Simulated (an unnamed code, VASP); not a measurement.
**Two plane-wave programs on WS2**

The input INCAR:

```
  ALGO = Normal
  DIPOL = 0.5 0.5 0.500
  EDIFF = 1E-6
  EDIFFG = -0.04
  ENCUT = 520
  GGA = PE
  IBRION = 2
  IDIPOL = 3
  ISIF = 2
  ISMEAR = 0
  IVDW = 12
  LASPH = T
  LCHARG = F
  LDIPOL = T
  LREAL = F
  LWAVE = F
  NELM = 60
  NSW = 60
  PREC = Accurate
  SIGMA = 0.05
```

Contents of KPOINTS:

```
k-points
0
Gamma
  9 9 1
```

File POSCAR:

```
WS2
1.0
    3.1593423848      0.0000000000      0.0000000000
   -1.5796711924      2.7360707645      0.0000000000
    0.0000000000      0.0000000000     23.1521405912
S W
2 1
Direct
    0.6666666667      0.3333333333      0.4319255043
    0.6666666667      0.3333333333      0.5680744957
    0.3333333333      0.6666666667      0.4999999995
```

Input for the unnamed code:

```yaml
crystal:
  lattice:
    - [3.1593423848, 0.0, 0.0]
    - [-1.5796711924, 2.7360707645, 0.0]
    - [0.0, 0.0, 23.1521405912]
  atoms:
    - { symbol: S, position: [0.6666666667, 0.3333333333, 0.4319255043] }
    - { symbol: W, position: [0.3333333333, 0.6666666667, 0.4999999995] }
    - { symbol: S, position: [0.6666666667, 0.3333333333, 0.5680744957] }
basis:
  ecutwfc: 420.0
  fft_grid_basis: typed
kpoints:
  mp_grid: { grid: [9, 9, 1] }
hamiltonian:
  xc: pbe
  dispersion: d3bj
scf:
  occupations: { method: gaussian, width: 0.05 }
output:
  forces: true
  eigenvalues: true
efield:
  axis: 3
  dipole_correction: true
  ramp_width: 0.04
relax:
  adjacent_minimum: "off"
  f_tol: 0.04
  max_steps: 40
```

Alike in both runs: task relaxation of the atoms; functional PBE; dispersion D3(BJ); k mesh 9 × 9 × 1; occupations gaussian, width 0.05 eV; no spin polarisation.

|  | VASP | unnamed code |
| --- | --- | --- |
| version | VASP 6.6.1 | unnamed code |
| potentials or method | VASP PAW PBE potentials, release 64 (S, W_sv), cutoff 520 eV | scalar-relativistic, plane waves, PAW |
| valence electrons in the cell | 26 | 26 |

|  | VASP | unnamed code | unnamed code less VASP |
| --- | --- | --- | --- |
| gap on the k mesh at the Fermi level, each at its own relaxed structure (eV) | 1.92 | 1.92 | -0.004 |

Spin-orbit coupling is off throughout. Noted on VASP's run: the relaxation stopped at its first step, so nothing moved.

Cost of the runs:

|  | unnamed code | VASP |
| --- | --- | --- |
| wall time | 2.8 s | not given |
| run on | 1 thread | 1 core |
| processor | AMD EPYC 9R45 (Zen 5) | AMD EPYC 7R43 (Zen 3) |
| launch command | `dft run input.yaml --threads 1 --pin off --max-ram 2211MiB --backend cpu --events-out ev --progress --plain --runs-dir out` | `mpirun -np 1 vasp_std > vasp.out` |

Each time is that of a single run on a host shared with other jobs, which can slow it. The unnamed code's time covers its whole relaxation, of 2 steps. The unnamed code was a development build. These times show the scale of the cost.
